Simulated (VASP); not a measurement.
Here is a VASP 6.6.1 calculation.

The input POSCAR:

```
Ga2SbN3
1.0
    5.1921710147     -2.8878357987      0.0000000000
    5.1921710147      2.8878357987      0.0000000000
    0.0000000000      0.0000000000      5.5509486264
Ga Sb N
4 2 6
Direct
    0.4956574866      0.1516666476      0.0023900618
    0.1516666476      0.4956574866      0.5023900618
    0.5043425134      0.8483333524      0.5023900618
    0.8483333524      0.5043425134      0.0023900618
    0.2031173508      0.7968826492      0.0568692055
    0.7968826492      0.2031173508      0.5568692055
    0.1729422865      0.4350738241      0.1550495773
    0.5649261759      0.8270577135      0.1550495773
    0.8226519917      0.1773480083      0.9550515164
    0.4350738241      0.1729422865      0.6550495773
    0.8270577135      0.5649261759      0.6550495773
    0.1773480083      0.8226519917      0.4550515164
```

The input INCAR.step1:

```
SYSTEM = Ga2SbN3
  PREC = Accurate
  ENCUT = 520
  ISMEAR = 0
  SIGMA = 0.02
  LREAL = .False.
  LASPH = .True.
  NELM = 60
  NBANDS = 58
  GGA = PE
  ALGO = Normal
  EDIFF = 1E-4
  LWAVE = .True.
  LCHARG = .False.
```

Contents of INCAR.step2:

```
SYSTEM = Ga2SbN3
  PREC = Accurate
  ENCUT = 520
  EDIFF = 1E-6
  ISMEAR = 0
  SIGMA = 0.02
  LREAL = .False.
  LASPH = .True.
  NELM = 60
  ALGO = Normal
  ISIF = 2
  LWAVE = .False.
  LCHARG = .False.
  METAGGA = R2SCAN
  LMIXTAU = .True.
  NBANDS = 58
  ISTART = 1
```

File KPOINTS:

```
Automatic mesh
0
Gamma
  6 6 6
  0 0 0
```

Potentials or basis: VASP PAW PBE potentials, release 64 (Ga_d, Sb, N).

Run with:

```console
$ cat potpaw_PBE.64/Ga_d/POTCAR potpaw_PBE.64/Sb/POTCAR potpaw_PBE.64/N/POTCAR > POTCAR
$ cp INCAR.step1 INCAR
$ mpirun -np 1 vasp_std > vasp.out
$ cp INCAR.step2 INCAR
$ mpirun -np 1 vasp_std > vasp.out
```

What does it give for the band gap on the k mesh?

1.77 eV (least direct gap 1.97 eV).

What does it give for the largest force?

0.219 eV/Å.

Estimate the pressure.

-4.3 GPa.

Forces on the atoms (eV/Å):
```
Ga  -0.052  0.013 -0.061
Ga  -0.052 -0.013 -0.061
Ga   0.052 -0.013 -0.061
Ga   0.052  0.013 -0.061
Sb   0.000  0.011  0.219
Sb   0.000 -0.011  0.219
N    0.013  0.019  0.017
N   -0.013  0.019  0.017
N    0.000 -0.026 -0.131
N    0.013 -0.019  0.017
N   -0.013 -0.019  0.017
N    0.000  0.026 -0.131
```

Caveat: the cell stands under tension; the PAW data sets were made with another functional, which shifts forces and pressure a little; spin-orbit coupling is left out, which moves the levels of the heavy elements. A k mesh can miss the band edges.

The r2SCAN single point behind this (12 atoms in its input) took 41 min (wall time) on one MPI rank of virtual AMD Turin. The host was shared with other jobs, which can slow a run.
